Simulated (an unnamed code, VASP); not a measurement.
**Zn: VASP beside the unnamed code**

```
Zn
1.0
     2.56695    0.00000    0.00000
    -1.28347    2.22304    0.00000
     0.00000    0.00000    9.53699
Zn
4
Direct
  0.00000 0.00000 0.00000
  0.00000 0.00000 0.50000
  0.33333 0.66667 0.25000
  0.66667 0.33333 0.75000
```

Alike in both runs: task single point; functional LDA; k mesh 16 × 16 × 4; occupations fermi-dirac, width 0.1 eV; no spin polarisation.

|  | VASP | unnamed code |
| --- | --- | --- |
| version | VASP 6.6.1 | unnamed code |
| potentials or method | VASP PAW LDA potentials, release 64 (Zn) | plane waves (420 eV) with PAW, scalar-relativistic |
| plane-wave cutoff (eV) | 520 | 420 |
| valence electrons in the cell | 48 | 48 |

```tsv
	VASP	unnamed code	unnamed code less VASP
pressure (GPa)	0.7	0.0	-0.69
traceless stress, the component that is largest in VASP (GPa)	-0.71	-0.48	+0.230
```

The unnamed code warns that its potentials were made for another functional, while VASP's fit it. LDA's correlation is that of Perdew and Zunger in VASP and of Perdew and Wang (1992) in the unnamed code.

Time and hardware:

|  | VASP | unnamed code |
| --- | --- | --- |
| wall time | not given | 2.8 s |
| run on | 1 core | 2 threads |
| processor | Intel Xeon Platinum 8259CL (Skylake/Cascade Lake) | Intel Xeon 6975P-C (Granite Rapids) |
| launch command | `mpirun -np 1 vasp_std > vasp.out` | `dft run input.yaml --threads 2 --pin off --max-ram 5120MiB --backend cpu --events-out ev --progress --plain --runs-dir out` |

Each run was timed once on a host shared with other jobs, which can slow it. A run may also have computed things that aren't shown. The unnamed code was a development build. These times show the scale of the cost.
